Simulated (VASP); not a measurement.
A run of VASP 6.6.1 is set up as follows.

File INCAR:

```
  PREC = Accurate
  ENCUT = 600
  EDIFF = 1E-6
  ISMEAR = 0
  SIGMA = 0.01
  LREAL = False
  LASPH = True
  NELM = 120
  ALGO = Normal
  ISIF = 2
  LWAVE = False
  LCHARG = False
  NBANDS = 20
  GGA_COMPAT = False
```

The input KPOINTS:

```
regular mesh
0
Gamma
  7 7 7
```

Contents of POSCAR:

```
Al2O3
1.0
    1.5008400000      0.8665100000      5.7667100000
   -1.5008400000      0.8665100000      5.7667100000
    0.0000000000     -1.7330200000      5.7667100000
Al O
2 3
Direct
    0.8070600000      0.8070600000      0.8070600000
    0.3067400000      0.3067400000      0.3067400000
    0.9718300000      0.9718300000      0.9718300000
    0.4178800000      0.4178800000      0.4178800000
    0.1934900000      0.1934900000      0.1934900000
```

Potentials or basis: VASP PAW LDA potentials, release 64 (Al, O).

The run is started by

```sh
$ cat potpaw_LDA.64/Al/POTCAR potpaw_LDA.64/O/POTCAR > POTCAR
$ mpirun -np 1 vasp_std > vasp.out
```

Estimate the largest force.

0.020 eV/Å.

What does it give for the pressure?

-3.4 GPa.

Forces in eV/Å, atoms in the order of the input:
```
Al   0.000  0.000 -0.020
Al   0.000  0.000  0.002
O    0.000  0.000 -0.002
O    0.000  0.000  0.013
O    0.000  0.000  0.007
```

Caveat: the cell stands under tension.

Timing: the LDA single point behind this (5 atoms in its input) took 3.4 min on one MPI rank of Intel Xeon 8259CL. The host was shared, so the time is rough.
